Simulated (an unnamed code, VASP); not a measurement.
## Two plane-wave programs on K

```
K
1.0
     4.19190    0.00000    0.00000
     0.00000    4.31044    0.00000
     0.00000    0.00000    4.31044
K
1
Cartesian
  0.0000 0.0000 0.0000
```

Change from the starting cell: normal strain along x -0.0275, normal strain along z +0.0000.

Alike in both runs: task single point; functional r2SCAN; k mesh 10 × 10 × 10; occupations gaussian, width 0.15 eV; no spin polarisation.

|  | VASP | unnamed code |
| --- | --- | --- |
| version | VASP 6.6.1 | unnamed code |
| potentials or method | VASP PAW PBE potentials, release 64 (K_sv) | scalar-relativistic, plane waves, PAW |
| plane-wave cutoff (eV) | 520 | 500 |
| valence electrons in the cell | 9 | 9 |

```tsv
	VASP	unnamed code	unnamed code less VASP
gap on the k mesh at the Fermi level (eV)	none	none	-
pressure (GPa)	0.1	0.1	+0.01
traceless stress, the component that is largest in VASP (GPa)	0.20	0.20	-0.001
```

VASP's potentials were made for PBE, not for r2SCAN. A gap of «none» marks a metal or a gap that the smearing closes.

Time and hardware:

- unnamed code: 2.6 s of wall time on 1 thread of an AMD EPYC 9R45 (Zen 5), started by `dft run input.yaml --threads 1 --pin off --max-ram 2048MiB --backend cpu --events-out ev --progress --plain --runs-dir out`.

Each run was timed once on a host shared with other jobs, which can slow it. A time includes anything else that the run computed. The unnamed code was a development build. These times show the scale of the cost.
